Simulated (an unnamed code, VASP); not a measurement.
One calculation of TlO7, two programs

```
Tl O
1.0
     6.97396    0.00000    0.00000
     0.00000    6.97396    0.00000
     0.00000    0.00000    6.97396
Tl O
1 7
Direct
  0.50000 0.50000 0.50000
  0.08849 0.50000 0.50000
  0.91151 0.50000 0.50000
  0.50000 0.08849 0.50000
  0.50000 0.91151 0.50000
  0.50000 0.50000 0.08849
  0.50000 0.50000 0.91151
  0.00000 0.00000 0.00000
```

Alike in both runs: functional PBE; k mesh 4 × 4 × 4; occupations gaussian, width 0.1 eV; no spin polarisation.

The unnamed code relaxed the structure, and its values are those at the end. VASP's run is a single point on that final structure, the one shown.

```csv
,VASP,unnamed code
version,VASP 6.6.1,unnamed code
potentials or method,"VASP PAW PBE potentials, release 64 (Tl_d, O)","scalar-relativistic, plane waves, PAW"
plane-wave cutoff (eV),800,420
valence electrons in the cell,55,55
```

|  | VASP | unnamed code | unnamed code less VASP |
| --- | --- | --- | --- |
| gap on the k mesh at the Fermi level (eV) | none | none | - |
| pressure (GPa) | 0.6 | 0.1 | -0.48 |
| rms of the force components (eV/Å) | 0.481 | 0.008 | -0.4733 |

A gap of «none» marks a metal or a gap that the smearing closes. One of these differences is far larger than is usual between the two programs; its cause wasn't traced. With one functional, cell and mesh, what is left measures potentials, basis and numerics.

Neither program's run includes spin-orbit coupling. Noted on VASP's run: the standard files for N, O and F lose accuracy on very short bonds.

How long it took:

- unnamed code: 108 s of wall time on 1 thread of an Arm Neoverse V2, started by `dft run input.yaml --threads 1 --pin off --max-ram 2048MiB --backend cpu --events-out ev --progress --plain --runs-dir out`.

Each run was timed once on a host shared with other jobs, which can slow it. The unnamed code's time covers its whole relaxation, of 27 steps. The unnamed code was a development build.
